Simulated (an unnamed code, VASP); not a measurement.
# Fe in VASP and in the unnamed code

The input INCAR:

```
  PREC = Accurate
  ENCUT = 520
  EDIFF = 1E-7
  ISMEAR = 0
  SIGMA = 0.05
  LREAL = False
  LASPH = True
  NELM = 150
  ALGO = Fast
  ISIF = 2
  LWAVE = False
  LCHARG = False
  ISPIN = 2
  MAGMOM = 2.5 -2.5
  LORBIT = 11
  LMAXMIX = 4
  GGA = PE
  NBANDS = 19
```

The input KPOINTS:

```
Automatic mesh
0
Gamma
  20 20 12
```

POSCAR

```
Fe
1.0
   -1.4155932727      1.4155932727      1.4155932727
    1.4155932727     -1.4155932727      1.4155932727
    2.8311865454      2.8311865454      0.0000000000
Fe
2
Direct
    0.0000000000      0.0000000000      0.0000000000
    0.5000000000      0.5000000000      0.5000000000
```

Input for the unnamed code:

```yaml
crystal:
  lattice:
    - [-1.4155932727, 1.4155932727, 1.4155932727]
    - [1.4155932727, -1.4155932727, 1.4155932727]
    - [2.8311865454, 2.8311865454, 0.0]
  atoms:
    - { symbol: Fe, position: [0.0, 0.0, 0.0], spin: 2.5 }
    - { symbol: Fe, position: [0.5, 0.5, 0.5], spin: -2.5 }
basis:
  ecutwfc: 420
  ecutrho_ratio: 4
kpoints:
  mp_grid: { grid: [20, 20, 12] }
hamiltonian:
  xc: pbe
scf:
  occupations: { method: gaussian, width: 0.05 }
  lower_state_search: "off"
output:
  forces: true
  stress: true
  eigenvalues: true
  populations: true
magnetization:
  spin_polarized: true
```

Alike in both runs: task single point; functional PBE; k mesh 20 × 20 × 12; occupations gaussian, width 0.05 eV; collinear spin.

|  | VASP | unnamed code |
| --- | --- | --- |
| version | VASP 6.6.1 | unnamed code |
| potentials or method | VASP PAW PBE potentials, release 64 (Fe) | scalar-relativistic, plane waves, PAW |
| plane-wave cutoff (eV) | 520 | 420 |
| valence electrons in the cell | 16 | 32 |

The unnamed code gave:

- gap on the k mesh at the Fermi level (eV): none
- pressure (GPa): -2.5
- traceless stress, the component that is largest in VASP (GPa): 6.83
- net moment per atom (μB): 0.00
- size of the moment on the site where the two differ most (μB): 1.91

Question: Estimate VASP's values.

Answer: gap on the k mesh at the Fermi level (eV): none; pressure (GPa): -2.7; traceless stress, the component that is largest in VASP (GPa): 6.59; net moment per atom (μB): 0.00; size of the moment on the site where the two differ most (μB): 1.94.

Site moments also hang on the region over which each program counts them. A gap of «none» marks a metal or a gap that the smearing closes. VASP's potentials hold 16 valence electrons a cell and the unnamed code's 32, so a difference there can come from the potentials and not from the codes.

Time and hardware:

|  | VASP | unnamed code |
| --- | --- | --- |
| wall time | not given | 51 s |
| run on | 1 core | 2 threads |
| processor | Intel Xeon 8259CL | Arm Neoverse V2 |
| launch command | `mpirun -np 1 vasp_std > vasp.out` | `dft run input.yaml --threads 2 --pin off --max-ram 5120MiB --backend cpu --events-out ev --progress --plain --runs-dir out` |

Each time is that of a single run on a shared host, so it is rough. A time includes anything else that the run computed. The unnamed code was a development build. These times show the scale of the cost.
